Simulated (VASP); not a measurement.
# DyO (Pm-3m) in VASP: single point with LDA+U

Aim: the single point of DyO with LDA+U.

All numbers are computed with VASP 6.6.1; they aren't measurements. Logs are shortened: lines on timing, memory, paths and dates and some standing lists are left out, and cuts for length are marked.

## 1. The cell of the first run

Symmetry: Pm-3m, No. 221, cubic system. Conventional cell: a = 2.771 Å, b = 2.771 Å, c = 2.771 Å, α = 90.00°, β = 90.00°, γ = 90.00°. Dy (site symmetry m-3m) has 8 O at 2.40 Å and 6 Dy at 2.77 Å within 3.2 Å. O (site symmetry m-3m) has 8 Dy at 2.40 Å and 6 O at 2.77 Å within 3.2 Å.

## 2. Single point, LDA+U

INCAR reads:

```
SYSTEM = DyO
ALGO = Normal
EDIFF = 1E-6
ENCUT = 600
GGA = CA
GGA_COMPAT = .FALSE.
ISIF = 2
ISMEAR = 0
LASPH = .TRUE.
LCHARG = .FALSE.
LDAU = .TRUE.
LDAUJ = 0 0
LDAUL = 3 -1
LDAUPRINT = 1
LDAUTYPE = 2
LDAUU = 1 0
LMAXMIX = 6
LREAL = .FALSE.
LWAVE = .FALSE.
NBANDS = 20
NELM = 200
PREC = Accurate
SIGMA = 0.05
```

KPOINTS reads:

```
k-points
0
G
  7 7 7
  0 0 0
```

POSCAR reads:

```
DyO
1.0
    2.7706558700      0.0000000000      0.0000000000
    0.0000000000      2.7706558700      0.0000000000
    0.0000000000      0.0000000000      2.7706558700
Dy O
1 1
Direct
    0.0000000000      0.0000000000      0.0000000000
    0.5000000000      0.5000000000      0.5000000000
```

Potentials or basis: VASP PAW PBE potentials, release 64 (Dy, O).

The run is started by

```sh
cat potpaw_PBE.64/Dy/POTCAR potpaw_PBE.64/O/POTCAR > POTCAR
mpirun -np 1 vasp_std > vasp.out
```

OUTCAR:

```text
SYSTEM = DyO
   EDIFF = 1E-6
   ENCUT = 600
   GGA = CA
   ISIF = 2
   ISMEAR = 0
   LASPH = .TRUE.
   LREAL = .FALSE.
   NELM = 200
   PREC = Accurate

 ion  position               nearest neighbor table
   1  0.000  0.000  0.000-   2 2.40   2 2.40   2 2.40   2 2.40   2 2.40   2 2.40   2 2.40   2 2.40

   2  0.500  0.500  0.500-   1 2.40   1 2.40   1 2.40   1 2.40   1 2.40   1 2.40   1 2.40   1 2.40

  LATTYP: Found a simple cubic cell.
 ALAT       =     2.7706558700

  Lattice vectors:

 A1 = (   2.7706558700,   0.0000000000,   0.0000000000)
 A2 = (   0.0000000000,   2.7706558700,   0.0000000000)
 A3 = (   0.0000000000,   0.0000000000,   2.7706558700)

Analysis of symmetry for initial positions (statically):
=====================================================================
 Subroutine PRICEL returns:
 Original cell was already a primitive cell.

 Routine SETGRP: Setting up the symmetry group for a
 simple cubic supercell.

 Subroutine GETGRP returns: Found 48 space group operations
 (whereof 48 operations were pure point group operations)
 out of a pool of 48 trial point group operations.

The static configuration has the point symmetry O_h .

Analysis of symmetry for dynamics (positions and initial velocities):
=====================================================================
 Subroutine PRICEL returns:
 Original cell was already a primitive cell.

 Routine SETGRP: Setting up the symmetry group for a
 simple cubic supercell.

 Subroutine GETGRP returns: Found 48 space group operations
 (whereof 48 operations were pure point group operations)
 out of a pool of 48 trial point group operations.

The dynamic configuration has the point symmetry O_h .

 Subroutine INISYM returns: Found 48 space group operations
 (whereof 48 operations are pure point group operations),
 and found     1 'primitive' translations

----------------------------------------------------------------------------------------

                                     Primitive cell

  volume of cell :      21.2690

  direct lattice vectors                    reciprocal lattice vectors
     2.770655870  0.000000000  0.000000000     0.360925372  0.000000000  0.000000000
     0.000000000  2.770655870  0.000000000     0.000000000  0.360925372  0.000000000
     0.000000000  0.000000000  2.770655870     0.000000000  0.000000000  0.360925372

  length of vectors
     2.770655870  2.770655870  2.770655870     0.360925372  0.360925372  0.360925372

  position of ions in fractional coordinates (direct lattice)
     0.000000000  0.000000000  0.000000000
     0.500000000  0.500000000  0.500000000

  ion indices of the primitive-cell ions
   primitive index   ion index
                 1           1
                 2           2

----------------------------------------------------------------------------------------

 KPOINTS: k-points

Automatic generation of k-mesh.
 Grid dimensions read from file:
 generate k-points for:    7    7    7

 Generating k-lattice:

  Cartesian coordinates                     Fractional coordinates (reciprocal lattice)
     0.051560767  0.000000000  0.000000000     0.142857143  0.000000000  0.000000000
     0.000000000  0.051560767  0.000000000     0.000000000  0.142857143  0.000000000
     0.000000000  0.000000000  0.051560767     0.000000000  0.000000000  0.142857143

  Length of vectors
     0.051560767  0.051560767  0.051560767

  Shift w.r.t. Gamma in fractional coordinates (k-lattice)
     0.000000000  0.000000000  0.000000000

 Subroutine IBZKPT returns following result:
 ===========================================

 Found     20 irreducible k-points:

 Following reciprocal coordinates:
            Coordinates               Weight
  0.000000  0.000000  0.000000      1.000000
  0.142857  0.000000  0.000000      6.000000
  0.285714  0.000000  0.000000      6.000000
  0.428571  0.000000  0.000000      6.000000
  0.142857  0.142857  0.000000     12.000000
  0.285714  0.142857  0.000000     24.000000
[... 12 lines left out ...]
  0.428571  0.428571  0.285714     24.000000
  0.428571  0.428571  0.428571      8.000000
   k-points           NKPTS =     20   k-points in BZ     NKDIM =     20   number of bands    NBANDS=     20
   number of dos      NEDOS =    301   number of ions     NIONS =      2
   total plane-waves  NPLWV =  13824
   dimension x,y,z NGX =    24 NGY =   24 NGZ =   24
   dimension x,y,z NGXF=    48 NGYF=   48 NGZF=   48
   ions per type =               1   1
   NGX,Y,Z   is equivalent  to a cutoff of  14.40, 14.40, 14.40 a.u.
   NGXF,Y,Z  is equivalent  to a cutoff of  28.80, 28.80, 28.80 a.u.
 SYSTEM =  DyO
   PREC   = accura    normal or accurate (medium, high low for compatibility)
   ISTART =      0    job   : 0-new  1-cont  2-samecut
   ICHARG =      2    charge: 1-file 2-atom 10-const
   ISPIN  =      1    spin polarized calculation?
   LNONCOLLINEAR =      F non collinear calculations
   LSORBIT =      F    spin-orbit coupling
   LASPH  =      T    aspherical Exc in radial PAW
   ENCUT  =  600.0 eV  44.10 Ry    6.64 a.u.   5.53  5.53  5.53*2*pi/ulx,y,z
   NELM   =    200;   NELMIN=  2; NELMDL= -5     # of ELM steps
   EDIFF  = 0.1E-05   stopping-criterion for ELM
   LREAL  =      F    real-space projection
   EDIFFG = 0.1E-04   stopping-criterion for IOM
   NSW    =      0    number of steps for IOM
   IBRION =     -1    ionic relax: 0-MD 1-quasi-New 2-CG
   NFREE  =      0    steps in history (QN), initial steepest desc. (CG)
   ISIF   =      2    stress and relaxation
   ISYM   =      2    0-nonsym 1-usesym 2-fastsym
   POTIM  = 0.5000    time-step for ionic-motion
   TEBEG  =    0.0;   TEEND  =   0.0 temperature during run
   PSTRESS=    0.0 pullay stress
   NELECT =      26.0000    total number of electrons
   NUPDOWN=      -1.0000    fix difference up-down
   EMIN   =  10.00;   EMAX   =-10.00  energy-range for DOS
   EFERMI =   0.00;   METHOD = LEGACY
   ISMEAR =     0;   SIGMA  =   0.05  broadening in eV -4-tet -1-fermi 0-gaus
   EFERMI_NEDOS =   21; number of points for ismear=-14 and -15
   IALGO  =     38    algorithm
   IMIX   =      4    mixing-type and parameters
     AMIX     =   0.40;   BMIX     =  1.00
     AMIX_MAG =   1.60;   BMIX_MAG =  1.00
  volume/ion in A,a.u.               =      10.63        71.77
  Fermi-wavevector in a.u.,A,eV,Ry     =   1.750451  3.307873 41.689335  3.064080
  Thomas-Fermi vector in A             =   2.821168
   LORBIT       =      0    0 simple, 1 ext, 2 COOP (PROOUT), +10 PAW based schemes
 LDA+U is selected, type is set to LDAUTYPE =  2
   angular momentum for each species LDAUL =     3   -1
   U (eV)           for each species LDAUU =   1.0  0.0
   J (eV)           for each species LDAUJ =   0.0  0.0
   GGA     = CA    functional components
   LHFCALC =     F    Hartree Fock is set to
   AEXX    =    0.0000 exact exchange contribution
   IVDW    =     0    specifies the selected vdW correction
   LEPSILON=     F    determine dielectric tensor
   LRPA    =     F    only Hartree local field effects (RPA)
 non-spin polarized calculation
 Gauss-broadening in eV      SIGMA  =   0.05
  energy-cutoff  :      600.00
  volume of cell :       21.27
 maximum number of plane-waves:       739
 NGX is ok and might be reduce to    24

atom =   1  type =  1  l = 3

 onsite density matrix

spin component  1

  0.7543  0.0000 -0.1636 -0.0000 -0.0000 -0.0000 -0.0000
  0.0000  0.0594  0.0000  0.0000 -0.0000 -0.0000 -0.0000
 -0.1636  0.0000  0.8388  0.0000 -0.0000 -0.0000  0.0000
 -0.0000  0.0000  0.0000  0.6276  0.0000 -0.0000  0.0000
 -0.0000 -0.0000 -0.0000  0.0000  0.8388  0.0000  0.1636
 -0.0000 -0.0000 -0.0000 -0.0000  0.0000  0.9655 -0.0000
 -0.0000 -0.0000  0.0000  0.0000  0.1636 -0.0000  0.7543

spin component  2

  0.7543  0.0000 -0.1636 -0.0000 -0.0000 -0.0000 -0.0000
  0.0000  0.0594  0.0000  0.0000 -0.0000 -0.0000 -0.0000
 -0.1636  0.0000  0.8388  0.0000 -0.0000 -0.0000  0.0000
 -0.0000  0.0000  0.0000  0.6276  0.0000 -0.0000  0.0000
 -0.0000 -0.0000 -0.0000  0.0000  0.8388  0.0000  0.1636
 -0.0000 -0.0000 -0.0000 -0.0000  0.0000  0.9655 -0.0000
 -0.0000 -0.0000  0.0000  0.0000  0.1636 -0.0000  0.7543

 occupancies and eigenvectors

  o =  0.0594  v =  0.0000 -1.0000  0.0000 -0.0000 -0.0000 -0.0000 -0.0000  0.0000  0.0000  0.0000  0.0000  0.0000  0.0000  0.0000      0.0000  0.0000  0.0000  0.0000  0.0000  0.0000  0.0000  0.0000  0.0000  0.0000  0.0000  0.0000  0.0000  0.0000
  o =  0.0594  v =  0.0000  0.0000  0.0000  0.0000  0.0000  0.0000  0.0000  0.0000 -1.0000  0.0000 -0.0000 -0.0000 -0.0000 -0.0000      0.0000  0.0000  0.0000  0.0000  0.0000  0.0000  0.0000  0.0000  0.0000  0.0000  0.0000  0.0000  0.0000  0.0000
  o =  0.6276  v =  0.0047 -0.0000  0.0036  0.9999  0.0078  0.0000 -0.0101  0.0000  0.0000  0.0000  0.0000  0.0000  0.0000  0.0000      0.0000  0.0000  0.0000  0.0000  0.0000  0.0000  0.0000  0.0000  0.0000  0.0000  0.0000  0.0000  0.0000  0.0000
  o =  0.6276  v =  0.0000  0.0000  0.0000  0.0000  0.0000  0.0000  0.0000  0.0047 -0.0000  0.0036  0.9999  0.0078  0.0000 -0.0101      0.0000  0.0000  0.0000  0.0000  0.0000  0.0000  0.0000  0.0000  0.0000  0.0000  0.0000  0.0000  0.0000  0.0000
  o =  0.6276  v =  0.0000  0.0000  0.0000  0.0000  0.0000  0.0000  0.0000 -0.7906 -0.0000 -0.6124  0.0059  0.0000 -0.0000 -0.0000      0.0000  0.0000  0.0000  0.0000  0.0000  0.0000  0.0000  0.0000  0.0000  0.0000  0.0000  0.0000  0.0000  0.0000
  o =  0.6276  v = -0.7906 -0.0000 -0.6124  0.0059  0.0000 -0.0000 -0.0000  0.0000  0.0000  0.0000  0.0000  0.0000  0.0000  0.0000      0.0000  0.0000  0.0000  0.0000  0.0000  0.0000  0.0000  0.0000  0.0000  0.0000  0.0000  0.0000  0.0000  0.0000
  o =  0.6276  v =  0.0001 -0.0000  0.0000  0.0128 -0.6123 -0.0000  0.7905  0.0000  0.0000  0.0000  0.0000  0.0000  0.0000  0.0000      0.0000  0.0000  0.0000  0.0000  0.0000  0.0000  0.0000  0.0000  0.0000  0.0000  0.0000  0.0000  0.0000  0.0000
  o =  0.6276  v =  0.0000  0.0000  0.0000  0.0000  0.0000  0.0000  0.0000  0.0001 -0.0000  0.0000  0.0128 -0.6123 -0.0000  0.7905      0.0000  0.0000  0.0000  0.0000  0.0000  0.0000  0.0000  0.0000  0.0000  0.0000  0.0000  0.0000  0.0000  0.0000
  o =  0.9655  v = -0.0002 -0.0000  0.0003 -0.0000 -0.0027  1.0000 -0.0021  0.0000  0.0000  0.0000  0.0000  0.0000  0.0000  0.0000      0.0000  0.0000  0.0000  0.0000  0.0000  0.0000  0.0000  0.0000  0.0000  0.0000  0.0000  0.0000  0.0000  0.0000
  o =  0.9655  v =  0.0000  0.0000  0.0000  0.0000  0.0000  0.0000  0.0000 -0.0002 -0.0000  0.0003 -0.0000 -0.0027  1.0000 -0.0021      0.0000  0.0000  0.0000  0.0000  0.0000  0.0000  0.0000  0.0000  0.0000  0.0000  0.0000  0.0000  0.0000  0.0000
  o =  0.9655  v = -0.6124 -0.0000  0.7906  0.0000  0.0002 -0.0004  0.0001  0.0000  0.0000  0.0000  0.0000  0.0000  0.0000  0.0000      0.0000  0.0000  0.0000  0.0000  0.0000  0.0000  0.0000  0.0000  0.0000  0.0000  0.0000  0.0000  0.0000  0.0000
  o =  0.9655  v =  0.0000  0.0000  0.0000  0.0000  0.0000  0.0000  0.0000 -0.6124 -0.0000  0.7906  0.0000  0.0002 -0.0004  0.0001      0.0000  0.0000  0.0000  0.0000  0.0000  0.0000  0.0000  0.0000  0.0000  0.0000  0.0000  0.0000  0.0000  0.0000
  o =  0.9655  v =  0.0000  0.0000  0.0000  0.0000  0.0000  0.0000  0.0000  0.0001 -0.0000 -0.0002 -0.0000  0.7906  0.0035  0.6124      0.0000  0.0000  0.0000  0.0000  0.0000  0.0000  0.0000  0.0000  0.0000  0.0000  0.0000  0.0000  0.0000  0.0000
  o =  0.9655  v =  0.0001 -0.0000 -0.0002 -0.0000  0.7906  0.0035  0.6124  0.0000  0.0000  0.0000  0.0000  0.0000  0.0000  0.0000      0.0000  0.0000  0.0000  0.0000  0.0000  0.0000  0.0000  0.0000  0.0000  0.0000  0.0000  0.0000  0.0000  0.0000

 number of electron      26.0000004 magnetization

 Free energy of the ion-electron system (eV)
  ---------------------------------------------------
  ext. energy  EPLUGINS =         0.00000000
  ---------------------------------------------------
  free energy    TOTEN  =       -14.43711638 eV

  energy without entropy =      -14.42163909  energy(sigma->0) =      -14.42937773

 E-fermi :   6.7865     XC(G=0): -14.2787

 val. band max:        6.7593195014   @ k =   0.4286   0.4286   0.4286
 cond. band min:       6.7933180151   @ k =   0.4286   0.4286   0.2857
 fundamental gap:      0.0339985137
 Fermi energy:         6.7865320320

 k-point     1 :       0.0000    0.0000    0.0000
  band No.  band energies     occupation
      1     -38.4430      2.00000
      2     -13.4459      2.00000
      3     -13.4459      2.00000
      4     -13.4459      2.00000
      5     -13.1777      2.00000
      6       3.1267      2.00000
[... 12 lines left out ...]
     19      16.8126      0.00000
[... 421 lines left out ...]
      4     -15.4125      2.00000
      5     -11.8953      2.00000
      6      -1.1409      2.00000
[... 12 lines left out ...]
     19      18.9317      0.00000
     20      18.9317      0.00000

------------------------ aborting loop because EDIFF is reached ----------------------------------------

  FORCE on cell =-STRESS in cart. coord.  units (eV):
  Direction    XX          YY          ZZ          XY          YZ          ZX
  --------------------------------------------------------------------------------------
  -------------------------------------------------------------------------------------
  Total        3.1420787      3.1420787      3.1420787      0.0000000     -0.0000000     -0.0000000
  in kB      236.6899856    236.6899856    236.6899856      0.0000000     -0.0000000     -0.0000000
  external PRESSURE =     236.6899856 kB  Pullay stress =       0.0000000 kB

 VOLUME and BASIS-vectors are now :
 -----------------------------------------------------------------------------
  energy-cutoff  :      600.00
  volume of cell :       21.27
      direct lattice vectors                 reciprocal lattice vectors
     2.770655870  0.000000000  0.000000000     0.360925372  0.000000000  0.000000000
     0.000000000  2.770655870  0.000000000     0.000000000  0.360925372  0.000000000
     0.000000000  0.000000000  2.770655870     0.000000000  0.000000000  0.360925372

 POSITION                                       TOTAL-FORCE (eV/Angst)
 -----------------------------------------------------------------------------------
      0.00000      0.00000      0.00000         0.000000      0.000000      0.000000
      1.38533      1.38533      1.38533         0.000000      0.000000      0.000000
 -----------------------------------------------------------------------------------
    total drift:                                0.000000      0.000000     -0.000000

  FREE ENERGIE OF THE ION-ELECTRON SYSTEM (eV)
  ---------------------------------------------------
  free  energy   TOTEN  =       -14.4371163754 eV

  energy  without entropy=      -14.4216390870  energy(sigma->0) =      -14.42937773
```

Wall time 16 s (1 thread of Intel Xeon 8481C, shared host); peak memory 0.14 GiB.

Results:

```
Free energy            : -14.4371 eV
Pressure               : 23.7 GPa
Band gap on the k mesh : zero (bands 13 and 14 overlap by 0.21 eV)
```

Levels at points of the mesh, in eV from the Fermi level:
| k point | band 11 | band 12 | band 13 | band 14 | band 15 | band 16 |
| --- | --- | --- | --- | --- | --- | --- |
| (0.00, 0.00, 0.00) | -0.52 | -0.52 | -0.52 | 0.25 | 0.52 | 0.52 |

Eigenvalues of the final occupation matrices:
```csv
site,spin,trace,eigenvalues
site 1 f,1,4.84,0.06 0.63 0.63 0.63 0.97 0.97 0.97
site 1 f,2,4.84,0.06 0.63 0.63 0.63 0.97 0.97 0.97
```

Caveat: the cell stands under pressure; the PAW data sets were made with another functional, which shifts forces and pressure a little; spin-orbit coupling is left out, which moves the levels of the heavy elements; the run has no spin polarisation; U without spin polarisation on a metal has little footing. Spin polarisation is off, so any magnetic state and its effect on volume and gap are missing.

The gap in the log of VASP goes by the Fermi energy; the results here count the filled bands.